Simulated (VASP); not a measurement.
# Na16B (a cell with a defect) in VASP: further runs, part 2 of 2

VASP 6.6.1. The steps go on from the part before.

### 3 Single point, PBE

INCAR

```
SYSTEM = Na16B
  PREC = Accurate
  ENCUT = 520
  EDIFF = 1E-7
  ISMEAR = 0
  SIGMA = 0.05
  LREAL = Auto
  LASPH = .True.
  NELM = 60
  ALGO = Normal
  ISIF = 2
  LWAVE = .False.
  LCHARG = .True.
  GGA = PE
  LELF = .True.
  LVHAR = .True.
  NBANDS = 72
```

KPOINTS

```
Automatic mesh
0
Gamma
  2 2 2
  0 0 0
```

POSCAR

```
Na16B
1.0
    8.4600000000      0.0000000000      0.0000000000
    0.0000000000      8.4600000000      0.0000000000
    0.0000000000      0.0000000000      8.4600000000
Na B
16 1
Direct
   -0.0001993105      0.0436167620      0.0207507310
    0.4997634293      0.0376755147     -0.0261613633
   -0.0002097780      0.4556546735      0.0206790828
   -0.0002315853     -0.0456289853      0.4249945615
    0.2876267949      0.2496630551      0.2750604816
    0.4997715672      0.4619124586     -0.0259298464
    0.4997806411     -0.0268301651      0.5401799105
    0.7119342559      0.2496541645      0.2750241595
   -0.0002378201      0.5451274353      0.4248687570
    0.2950276577      0.7499641765      0.2286636596
    0.2230157219      0.2497751108      0.7094569742
    0.4997887941      0.5263219387      0.5400040713
    0.7045714979      0.7499732775      0.2286875105
    0.7765294345      0.2497670108      0.7094868157
    0.2052574864      0.7496968842      0.8242945056
    0.7943228951      0.7497048060      0.8243048758
   -0.0002270418      0.7500052821      0.1256936833
```

Potentials or basis: VASP PAW PBE potentials, release 64 (Na_pv, B).

Run with:

```bash
$ cat potpaw_PBE.64/Na_pv/POTCAR potpaw_PBE.64/B/POTCAR > POTCAR
$ mpirun -np 1 vasp_std > vasp.out
```

OUTCAR:

```text
SYSTEM = Na16B
   PREC = Accurate
   ENCUT = 520
   EDIFF = 1E-7
   ISMEAR = 0
   LREAL = Auto
   LASPH = .True.
   NELM = 60
   ISIF = 2
   GGA = PE

 ion  position               nearest neighbor table
   1  1.000  0.044  0.021-
   2  0.500  0.038  0.974-
   3  1.000  0.456  0.021-
   4  1.000  0.954  0.425-
   5  0.288  0.250  0.275-
   6  0.500  0.462  0.974-
[... 9 lines left out ...]
  16  0.794  0.750  0.824-
  17  1.000  0.750  0.126-

  LATTYP: Found a simple cubic cell.
 ALAT       =     8.4600000000

  Lattice vectors:

 A1 = (   8.4600000000,   0.0000000000,   0.0000000000)
 A2 = (   0.0000000000,   8.4600000000,   0.0000000000)
 A3 = (   0.0000000000,   0.0000000000,   8.4600000000)

Analysis of symmetry for initial positions (statically):
=====================================================================
 Subroutine PRICEL returns:
 Original cell was already a primitive cell.
[... 185 lines left out ...]

 val. band max:        0.2615450591   @ k =   0.0000   0.5000   0.5000
 cond. band min:       0.2790827319   @ k =   0.5000   0.0000   0.5000
 fundamental gap:      0.0175376728
 Fermi energy:         0.2673849183

 k-point     1 :       0.0000    0.0000    0.0000
  band No.  band energies     occupation
      1     -24.6359      2.00000
      2     -24.6353      2.00000
      3     -24.6343      2.00000
      4     -24.6334      2.00000
      5     -24.6233      2.00000
      6     -24.6230      2.00000
[... 565 lines left out ...]
     68       2.6138      0.00000
     69       2.6425      0.00000
 [bands above 69 left out]

------------------------ aborting loop because EDIFF is reached ----------------------------------------

  FORCE on cell =-STRESS in cart. coord.  units (eV):
  Direction    XX          YY          ZZ          XY          YZ          ZX
  --------------------------------------------------------------------------------------
  -------------------------------------------------------------------------------------
  Total       -0.8439674     -0.7959040     -0.3969565      0.0000734     -0.0061710      0.0002413
  in kB       -2.2331875     -2.1060089     -1.0503703      0.0001943     -0.0163288      0.0006385
  external PRESSURE =      -1.7965222 kB  Pullay stress =       0.0000000 kB

 VOLUME and BASIS-vectors are now :
 -----------------------------------------------------------------------------
  energy-cutoff  :      520.00
  volume of cell :      605.50
      direct lattice vectors                 reciprocal lattice vectors
     8.460000000  0.000000000  0.000000000     0.118203310  0.000000000  0.000000000
     0.000000000  8.460000000  0.000000000     0.000000000  0.118203310  0.000000000
     0.000000000  0.000000000  8.460000000     0.000000000  0.000000000  0.118203310

 POSITION                                       TOTAL-FORCE (eV/Angst)
 -----------------------------------------------------------------------------------
      8.45831      0.36900      0.17555         0.000148      0.018090     -0.004915
      4.22800      0.31873      8.23867        -0.000022     -0.000536     -0.000579
      8.45823      3.85484      0.17495         0.000115     -0.008766     -0.001257
      8.45804      8.07398      3.59545         0.000103      0.005765      0.007693
      2.43332      2.11215      2.32701        -0.001085      0.000120      0.000956
      4.22807      3.90778      8.24063         0.000004      0.000462     -0.001152
[... 9 lines left out ...]
      6.71997      6.34250      6.97362        -0.002179      0.000330     -0.006231
      8.45808      6.34504      1.06337         0.000566     -0.009313      0.001719
 -----------------------------------------------------------------------------------
    total drift:                               -0.000288      0.000085      0.001275

  FREE ENERGIE OF THE ION-ELECTRON SYSTEM (eV)
  ---------------------------------------------------
  free  energy   TOTEN  =       -24.4111613099 eV

  energy  without entropy=      -24.3801596979  energy(sigma->0) =      -24.39566050
```

OSZICAR:

```text
N       E                     dE             d eps       ncg     rms          rms(c)
DAV:   1     0.104702369606E+04    0.10470E+04   -0.58973E+04  1264   0.158E+03
DAV:   2     0.478180319107E+02   -0.99921E+03   -0.98437E+03  1152   0.446E+02
DAV:   3    -0.245489686393E+02   -0.72367E+02   -0.70246E+02  1320   0.148E+02
DAV:   4    -0.286152572642E+02   -0.40663E+01   -0.39911E+01  1320   0.254E+01
DAV:   5    -0.287208278950E+02   -0.10557E+00   -0.10549E+00  1256   0.433E+00    0.839E+00
DAV:   6    -0.269607247107E+02    0.17601E+01   -0.24576E+01  1352   0.929E+00    0.616E+00
DAV:   7    -0.244808287203E+02    0.24799E+01   -0.30582E+00  1240   0.326E+00    0.246E+00
DAV:   8    -0.244954700546E+02   -0.14641E-01   -0.10595E+00  1448   0.133E+00    0.153E+00
DAV:   9    -0.244449671551E+02    0.50503E-01   -0.10574E-01  1296   0.998E-01    0.994E-01
DAV:  10    -0.244164061647E+02    0.28561E-01   -0.24057E-02  1352   0.582E-01    0.453E-01
DAV:  11    -0.244146537241E+02    0.17524E-02   -0.19978E-02  1280   0.359E-01    0.303E-01
DAV:  12    -0.244111157921E+02    0.35379E-02   -0.26436E-03  1400   0.172E-01    0.756E-02
DAV:  13    -0.244111878030E+02   -0.72011E-04   -0.17912E-03  1336   0.778E-02    0.413E-02
DAV:  14    -0.244111640907E+02    0.23712E-04   -0.20916E-04  1704   0.676E-02    0.115E-02
DAV:  15    -0.244111613701E+02    0.27207E-05   -0.24232E-05  1288   0.217E-02    0.332E-03
DAV:  16    -0.244111614492E+02   -0.79186E-07   -0.23240E-06   872   0.613E-03    0.203E-03
DAV:  17    -0.244111613259E+02    0.12335E-06   -0.35299E-07   856   0.298E-03    0.685E-04
DAV:  18    -0.244111613099E+02    0.16014E-07   -0.43303E-08   632   0.214E-03
   1 F= -.24411161E+02 E0= -.24395661E+02  d E =-.310016E-01
```

Wall time 9.4 min (1 thread of Intel Xeon Platinum 8488C (Sapphire Rapids), shared host); peak memory 0.64 GiB.

Results:

```yaml
Free_energy: -24.4112 eV
Pressure: -0.2 GPa
Largest_force: 0.019 eV/Å
Band_gap_on_the_k_mesh: zero (an odd number of electrons rules out a gap without spin polarisation)
```

Forces on the atoms (eV/Å):
```
Na   0.000  0.018 -0.005
Na   0.000 -0.001 -0.001
Na   0.000 -0.009 -0.001
Na   0.000  0.006  0.008
Na  -0.001  0.000  0.001
Na   0.000  0.000 -0.001
Na   0.000  0.000  0.000
Na   0.001  0.000  0.001
Na   0.000 -0.005  0.007
Na  -0.002 -0.001  0.001
Na   0.001  0.000  0.000
Na   0.000  0.000  0.000
Na   0.001 -0.001  0.001
Na   0.000  0.000  0.000
Na   0.002  0.000 -0.006
Na  -0.002  0.000 -0.006
B    0.001 -0.009  0.002
```

Levels at points of the mesh, in eV from the Fermi level:
```tsv
k point	band 54	band 55	band 56	band 57	band 58	band 59	band 60	band 61
(0.00, 0.00, 0.00)	-1.04	-0.96	-0.24	-0.07	0.05	0.05	0.86	0.92
(0.50, 0.00, 0.00)	-0.90	-0.54	-0.49	-0.48	-0.44	0.35	0.52	0.66
(0.00, 0.50, 0.00)	-0.89	-0.54	-0.49	-0.48	-0.45	0.35	0.52	0.66
(0.00, 0.00, 0.50)	-0.91	-0.58	-0.45	-0.43	-0.43	0.43	0.47	0.63
(0.50, 0.50, 0.00)	-1.01	-0.39	-0.39	-0.03	-0.02	-0.02	-0.01	0.66
(0.00, 0.50, 0.50)	-0.95	-0.47	-0.46	-0.01	0.01	0.05	0.12	0.56
(0.50, 0.00, 0.50)	-0.95	-0.47	-0.46	-0.01	0.01	0.05	0.12	0.56
(0.50, 0.50, 0.50)	-1.57	-1.49	-1.48	0.24	0.31	0.31	0.37	2.16
```

Caveat: the k points lie up to 0.37 Å⁻¹ apart, too coarse for converged energies and pressures of a metal.
